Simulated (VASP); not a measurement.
# ScAl3 (Pm-3m) in VASP: notebook, part 2 of 2

VASP 6.6.1. The steps go on from the part before.

### 4 Vibrations by perturbation theory, PBEsol

File INCAR:

```
SYSTEM = ScAl3
ALGO = Normal
EDIFF = 1E-8
ENCUT = 520
GGA = PS
IBRION = 8
ISIF = 2
ISMEAR = -1
LASPH = .True.
LCHARG = .False.
LREAL = .False.
LWAVE = .False.
NBANDS = 18
NELM = 100
NSW = 1
PREC = Accurate
SIGMA = 0.05
```

File KPOINTS:

```
k-points
0
Gamma
  5 5 5
  0 0 0
```

File POSCAR:

```
ScAl3
1.0
    4.0878065700      0.0000000000      0.0000000000
    0.0000000000      4.0878065700      0.0000000000
    0.0000000000      0.0000000000      4.0878065700
Sc Al
1 3
Direct
    0.0000000000      0.0000000000      0.0000000000
    0.5000000000      0.5000000000      0.0000000000
    0.0000000000      0.5000000000      0.5000000000
    0.5000000000      0.0000000000      0.5000000000
```

Potentials or basis: VASP PAW PBE potentials, release 64 (Sc_sv, Al).

Launch:

```bash
> cat potpaw_PBE.64/Sc_sv/POTCAR potpaw_PBE.64/Al/POTCAR > POTCAR
> mpirun -np 1 vasp_std > vasp.out
```

OUTCAR:

```text
SYSTEM = ScAl3
   EDIFF = 1E-8
   ENCUT = 520
   GGA = PS
   IBRION = 8
   ISIF = 2
   ISMEAR = -1
   LASPH = .True.
   LREAL = .False.
   NELM = 100
   NSW = 1
   PREC = Accurate

 ion  position               nearest neighbor table
   1  0.000  0.000  0.000-   2 2.89   3 2.89   4 2.89   3 2.89   4 2.89   2 2.89   3 2.89   3 2.89
                             2 2.89   4 2.89   4 2.89   2 2.89
   2  0.500  0.500  0.000-   1 2.89   3 2.89   4 2.89   3 2.89   4 2.89   1 2.89   4 2.89   4 2.89
                             1 2.89   3 2.89   3 2.89   1 2.89
   3  0.000  0.500  0.500-   1 2.89   2 2.89   4 2.89   1 2.89   2 2.89   1 2.89   4 2.89   1 2.89
                             2 2.89   4 2.89   2 2.89   4 2.89
   4  0.500  0.000  0.500-   1 2.89   2 2.89   3 2.89   1 2.89   2 2.89   2 2.89   3 2.89   2 2.89
                             1 2.89   3 2.89   1 2.89   3 2.89

  LATTYP: Found a simple cubic cell.
 ALAT       =     4.0878065700

  Lattice vectors:
[... 464 lines left out ...]
  2X     4.463405    0.000000    0.000000   -6.547795    0.000000    0.000000    1.984284    0.000000    0.000000    0.100105    0.000000    0.000000
  2Y     0.000000    4.463405    0.000000    0.000000   -6.547795    0.000000    0.000000    0.100105    0.000000    0.000000    1.984284    0.000000
  2Z     0.000000    0.000000    0.748729   -0.000000   -0.000000   -4.715625   -0.000000    0.000000    1.983448    0.000000   -0.000000    1.983448
  3X     0.748729   -0.000000   -0.000000    1.983448    0.000000   -0.000000   -4.715625    0.000000   -0.000000    1.983448    0.000000    0.000000
  3Y     0.000000    4.463405    0.000000    0.000000    0.100105    0.000000    0.000000   -6.547795    0.000000    0.000000    1.984284    0.000000
  3Z     0.000000    0.000000    4.463405    0.000000    0.000000    1.984284    0.000000    0.000000   -6.547795    0.000000    0.000000    0.100105
  4X     4.463405    0.000000    0.000000    0.100105    0.000000    0.000000    1.984284    0.000000    0.000000   -6.547795    0.000000    0.000000
  4Y     0.000000    0.748729   -0.000000    0.000000    1.983448   -0.000000    0.000000    1.983448    0.000000    0.000000   -4.715625   -0.000000
  4Z     0.000000    0.000000    4.463405    0.000000    0.000000    1.984284    0.000000    0.000000    0.100105    0.000000    0.000000   -6.547795

 Eigenvectors and eigenvalues of the dynamical matrix
 ----------------------------------------------------

   1 f  =   10.189808 THz    64.024449 2PiTHz  339.895395 cm-1    42.141639 meV
             X         Y         Z           dx          dy          dz
      0.000000  0.000000  0.000000     0.498803    0.362152   -0.000000
      2.043903  2.043903  0.000000    -0.425952   -0.309259   -0.000000
      0.000000  2.043903  2.043903     0.207716   -0.309259    0.000000
      2.043903  0.000000  2.043903    -0.425952    0.150810    0.000000
[... 71 lines left out ...]
  12 f/i=    0.002472 THz     0.015532 2PiTHz    0.082455 cm-1     0.010223 meV
             X         Y         Z           dx          dy          dz
      0.000000  0.000000  0.000000     0.541015    0.055695   -0.248105
      2.043903  2.043903  0.000000     0.418895    0.043124   -0.192074
      0.000000  2.043903  2.043903     0.418834    0.043124   -0.192102
      2.043903  0.000000  2.043903     0.418895    0.043117   -0.192102

--------------------------------------------------------------------------------------------------------

 ELASTIC MODULI CONTR FROM IONIC RELAXATION (kBar)
 Direction    XX          YY          ZZ          XY          YZ          ZX
 --------------------------------------------------------------------------------
 XX           0.0000      0.0000      0.0000      0.0000      0.0000      0.0000
 YY           0.0000      0.0000      0.0000      0.0000      0.0000      0.0000
 ZZ           0.0000      0.0000      0.0000      0.0000      0.0000      0.0000
 XY           0.0000      0.0000      0.0000      0.0000      0.0000      0.0000
 YZ           0.0000      0.0000      0.0000      0.0000      0.0000      0.0000
 ZX           0.0000      0.0000      0.0000      0.0000      0.0000      0.0000
 --------------------------------------------------------------------------------
```

OSZICAR:

```text
N       E                     dE             d eps       ncg     rms          rms(c)
DAV:   1     0.108944501526E+03    0.10894E+03   -0.82304E+03   360   0.101E+03
DAV:   2    -0.170736117280E+02   -0.12602E+03   -0.12319E+03   360   0.288E+02
DAV:   3    -0.217240294582E+02   -0.46504E+01   -0.45384E+01   546   0.545E+01
DAV:   4    -0.218507092989E+02   -0.12668E+00   -0.12631E+00   552   0.930E+00
[... 58 lines left out ...]
RMM:   8    -0.726993862237E-02   -0.31469E-06   -0.56206E-09  1172   0.482E-04    0.932E-05
RMM:   9    -0.726996969598E-02   -0.31074E-07    0.16764E-10  1223   0.184E-04    0.938E-05
RMM:  10    -0.727006591861E-02   -0.96223E-07   -0.13318E-10  1188   0.668E-05    0.587E-06
RMM:  11    -0.727008794030E-02   -0.22022E-07    0.23689E-10  1281   0.255E-05    0.275E-06
RMM:  12    -0.727008593219E-02    0.20081E-08    0.88121E-11  1220   0.778E-06    0.255E-06
 Linear response finished
```

stdout:

```text
POSCAR found type information on POSCAR ScAl
 POSCAR found :  2 types and       4 ions
 scaLAPACK will be used
 -----------------------------------------------------------------------------
|                                                                             |
|                                                                             |
|     You enforced a specific xc type in the INCAR file but a different       |
|     I HOPE YOU KNOW WHAT YOU ARE DOING!                                     |
|                                                                             |
 -----------------------------------------------------------------------------

 LDA part: xc-table for (Slater+PW92), standard interpolation
 POSCAR, INCAR and KPOINTS ok, starting setup
 FFT: planning ... GRIDC
 FFT: planning ... GRID_SOFT
 FFT: planning ... GRID
 WAVECAR not read
 entering main loop
 Linear response reoptimize wavefunctions to high precision
 Linear response DOF=           3
 Linear response progress:
 first order change of Fermi-energy   0.95410E-03
 force on displaced ion       1 direction 1 :  -9.665  -0.000  -0.000
 Linear response progress:
 first order change of Fermi-energy  -0.84600E-04
 force on displaced ion       2 direction 1 :  -6.548   0.000   0.000
 Linear response progress:
 first order change of Fermi-energy   0.35045E-04
 force on displaced ion       2 direction 3 :  -0.000   0.000  -4.716
 Linear response finished
```

It took 4.2 min on 1 thread of Oxide Virtual Turin-like, shared host; peak memory 0.19 GiB.

Results:

```
Highest phonon frequency at Γ, LO-TO splitting left out : 340 cm⁻¹
```

Phonon frequencies in cm⁻¹ (negative: imaginary):
| q point | frequencies |
| --- | --- |
| (0.000, 0.000, 0.000) | 0 0 0 235 235 235 259 259 259 340 340 340 |

Caveat: the cell wasn't relaxed at this level first, which shifts response properties; the PAW data sets were made with another functional, which shifts forces and pressure a little.

### 5 Elastic constants, PBEsol

File INCAR:

```
ALGO = Normal
EDIFF = 1E-8
ENCUT = 600
GGA = PS
IBRION = 6
ISIF = 3
ISMEAR = -1
LASPH = T
LCHARG = F
LREAL = F
LWAVE = F
NELM = 60
NFREE = 2
NSW = 1
POTIM = 0.015
PREC = Accurate
SIGMA = 0.05
```

File KPOINTS:

```
k-points
0
Gamma
  5 5 5
```

POSCAR is that of step 4.

Potentials or basis: VASP PAW PBE potentials, release 64 (Sc_sv, Al).

Launch:

```bash
> cat potpaw_PBE.64/Sc_sv/POTCAR potpaw_PBE.64/Al/POTCAR > POTCAR
> mpirun -np 1 vasp_std > vasp.out
```

OUTCAR:

```text
EDIFF = 1E-8
   ENCUT = 600
   GGA = PS
   IBRION = 6
   ISIF = 3
   ISMEAR = -1
   LASPH = T
   LREAL = F
   NELM = 60
   NFREE = 2
   NSW = 1
   POTIM = 0.015
   PREC = Accurate

 ion  position               nearest neighbor table
   1  0.000  0.000  0.000-   2 2.89   3 2.89   4 2.89   3 2.89   4 2.89   2 2.89   3 2.89   3 2.89
                             2 2.89   4 2.89   4 2.89   2 2.89
   2  0.500  0.500  0.000-   1 2.89   3 2.89   4 2.89   3 2.89   4 2.89   1 2.89   4 2.89   4 2.89
                             1 2.89   3 2.89   3 2.89   1 2.89
   3  0.000  0.500  0.500-   1 2.89   2 2.89   4 2.89   1 2.89   2 2.89   1 2.89   4 2.89   1 2.89
                             2 2.89   4 2.89   2 2.89   4 2.89
   4  0.500  0.000  0.500-   1 2.89   2 2.89   3 2.89   1 2.89   2 2.89   2 2.89   3 2.89   2 2.89
                             1 2.89   3 2.89   1 2.89   3 2.89

  LATTYP: Found a simple cubic cell.
 ALAT       =     4.0878065700

  Lattice vectors:

 A1 = (   4.0878065700,   0.0000000000,   0.0000000000)
 A2 = (   0.0000000000,   4.0878065700,   0.0000000000)
 A3 = (   0.0000000000,   0.0000000000,   4.0878065700)

Analysis of symmetry for initial positions (statically):
=====================================================================
 Subroutine PRICEL returns:
 Original cell was already a primitive cell.

 Routine SETGRP: Setting up the symmetry group for a
[... 701 lines left out ...]
  FREE ENERGIE OF THE ION-ELECTRON SYSTEM (eV)
  ---------------------------------------------------
  free  energy   TOTEN  =       -20.7794545420 eV

  energy  without entropy=      -20.7649781308  energy(sigma->0) =      -20.77221634

 INTERNAL STRAIN TENSORS FROM STRAINED CELLS
 ============================================

 INTERNAL STRAIN TENSOR FOR ION    1 for displacements in x,y,z  (eV/Angst):
          X           Y           Z          XY          YZ          ZX
  --------------------------------------------------------------------------------
  x     0.00000     0.00000     0.00000     0.00000     0.00000    -0.00000
  y     0.00000     0.00000     0.00000     0.00000     0.00000     0.00000
  z     0.00000     0.00000     0.00000     0.00000     0.00000     0.00000

 INTERNAL STRAIN TENSORS FROM DISPLACED ATOMS
 ============================================

 INTERNAL STRAIN TENSOR FOR ION    1 for displacements in x,y,z  (eV/Angst):
          X           Y           Z          XY          YZ          ZX
  --------------------------------------------------------------------------------
  x     0.00000     0.00000     0.00000     0.00000     0.00000     0.00000
  y     0.00000     0.00000     0.00000     0.00000     0.00000     0.00000
  z     0.00000     0.00000     0.00000     0.00000     0.00000     0.00000

 INTERNAL STRAIN TENSOR FOR ION    4 for displacements in x,y,z  (eV/Angst):
          X           Y           Z          XY          YZ          ZX
  --------------------------------------------------------------------------------
  x     0.00000     0.00000     0.00000     0.00000     0.00000     0.00000
  y     0.00000     0.00000     0.00000     0.00000     0.00000     0.00000
  z     0.00000     0.00000     0.00000     0.00000     0.00000     0.00000

 Eigenvectors and eigenvalues of the dynamical matrix
 ----------------------------------------------------

   1 f  =   10.190968 THz    64.031741 2PiTHz  339.934105 cm-1    42.146438 meV
             X         Y         Z           dx          dy          dz
      0.000000  0.000000  0.000000    -0.003078    0.617010    0.000000
      2.043903  2.043903  0.000000     0.002625   -0.526134    0.000000
      0.000000  2.043903  2.043903    -0.001278   -0.526134    0.000000
      2.043903  0.000000  2.043903     0.002625    0.256201   -0.000000
[... 71 lines left out ...]
  12 f/i=    0.003072 THz     0.019304 2PiTHz    0.102482 cm-1     0.012706 meV
             X         Y         Z           dx          dy          dz
      0.000000  0.000000  0.000000     0.000678    0.597272   -0.000011
      2.043903  2.043903  0.000000     0.000525    0.462992   -0.000009
      0.000000  2.043903  2.043903     0.000526    0.462992   -0.000009
      2.043903  0.000000  2.043903     0.000525    0.463187   -0.000009

--------------------------------------------------------------------------------------------------------

 ELASTIC MODULI CONTR FROM IONIC RELAXATION (kBar)
 Direction    XX          YY          ZZ          XY          YZ          ZX
 --------------------------------------------------------------------------------
 XX           0.0000      0.0000      0.0000      0.0000      0.0000      0.0000
 YY           0.0000      0.0000      0.0000      0.0000      0.0000      0.0000
 ZZ           0.0000      0.0000      0.0000      0.0000      0.0000      0.0000
 XY           0.0000      0.0000      0.0000      0.0000      0.0000      0.0000
 YZ           0.0000      0.0000      0.0000      0.0000      0.0000      0.0000
 ZX           0.0000      0.0000      0.0000      0.0000      0.0000      0.0000
 --------------------------------------------------------------------------------

 TOTAL ELASTIC MODULI (kBar)
 Direction    XX          YY          ZZ          XY          YZ          ZX
 --------------------------------------------------------------------------------
 XX        1701.0623    489.1908    489.1908      0.0000      0.0000      0.0000
 YY         489.1908   1701.0623    489.1908      0.0000      0.0000      0.0000
 ZZ         489.1908    489.1908   1701.0623      0.0000      0.0000      0.0000
 XY           0.0000      0.0000      0.0000    787.6404      0.0000      0.0000
 YZ           0.0000      0.0000      0.0000      0.0000    787.6404      0.0000
 ZX           0.0000      0.0000      0.0000      0.0000      0.0000    787.6404
 --------------------------------------------------------------------------------
```

OSZICAR:

```text
N       E                     dE             d eps       ncg     rms          rms(c)
DAV:   1     0.121677327544E+03    0.12168E+03   -0.89505E+03   288   0.144E+03
DAV:   2    -0.140422703097E+02   -0.13572E+03   -0.13372E+03   280   0.377E+02
DAV:   3    -0.217367020444E+02   -0.76944E+01   -0.70324E+01   464   0.772E+01
[... 227 lines left out ...]
DAV:   3    -0.207794518111E+02    0.30915E-04   -0.22884E-04   566   0.902E-02    0.169E-02
DAV:   4    -0.207794542092E+02   -0.23982E-05   -0.23192E-05   708   0.504E-02    0.889E-03
DAV:   5    -0.207794545461E+02   -0.33682E-06   -0.14840E-06   598   0.102E-02    0.139E-03
DAV:   6    -0.207794545415E+02    0.45834E-08   -0.16210E-07   730   0.602E-03    0.427E-04
DAV:   7    -0.207794545420E+02   -0.47339E-09   -0.58265E-09   354   0.110E-03
  19 F= -.20779455E+02 E0= -.20772216E+02  d E =-.144764E-01
```

stdout:

```text
POSCAR found type information on POSCAR ScAl
 POSCAR found :  2 types and       4 ions
 scaLAPACK will be used
 -----------------------------------------------------------------------------
|                                                                             |
|                                                                             |
|     You enforced a specific xc type in the INCAR file but a different       |
|     I HOPE YOU KNOW WHAT YOU ARE DOING!                                     |
|                                                                             |
[... 37 lines left out ...]
 Finite differences progress:
 bond charge predicted
 Finite differences progress:
 bond charge predicted
 Finite differences progress:
 bond charge predicted
 Finite differences progress:
 bond charge predicted
 Finite differences progress:
 bond charge predicted
 Finite differences progress:
```

Run time: 16 min. Hardware: 1 thread of Oxide Virtual Turin-like, shared host; peak memory 0.23 GiB.

Results:

- Elastic constants C11, C12, C44: 169, 48, 79 GPa
- Voigt bulk modulus: 88 GPa
- Highest phonon frequency at Γ, LO-TO splitting left out: 340 cm⁻¹

Phonon frequencies in cm⁻¹ (negative: imaginary):
```tsv
q point	frequencies
(0.000, 0.000, 0.000)	0 0 0 236 236 236 259 259 259 340 340 340
```

Elastic tensor in Voigt notation (GPa, in the Cartesian axes of the cell as first typed):
```
169  48  48   0   0   0
 48 169  48   0   0   0
 48  48 169   0   0   0
  0   0   0  79   0   0
  0   0   0   0  79   0
  0   0   0   0   0  79
```

Clamped-ion elastic tensor (GPa):
```
169  48  48   0   0   0
 48 169  48   0   0   0
 48  48 169   0   0   0
  0   0   0  79   0   0
  0   0   0   0  79   0
  0   0   0   0   0  79
```

Pressure term: the cell is under a tension of 1.0 GPa (a pressure of −1.0 GPa), the mean of the first three numbers on the first "in kB" line of OUTCAR. By convention, VASP's IBRION = 6 tables give the curvature of the energy in logarithmic strain, while the moduli and stability follow from the slopes of stress against strain. In a stressed cell the two differ by the pressure in the nine constants of the upper-left block (C11, C12, …, C33). So 1.0 GPa was taken from those nine, and the others, such as C44, are unchanged. That makes C11 169 GPa in place of 170, and the Voigt bulk modulus 88 GPa in place of 89. The table in the OUTCAR excerpt is as VASP printed it.

Caveat: the cell is under stress, which shifts elastic constants; the PAW data sets were made with another functional, which shifts forces and pressure a little.
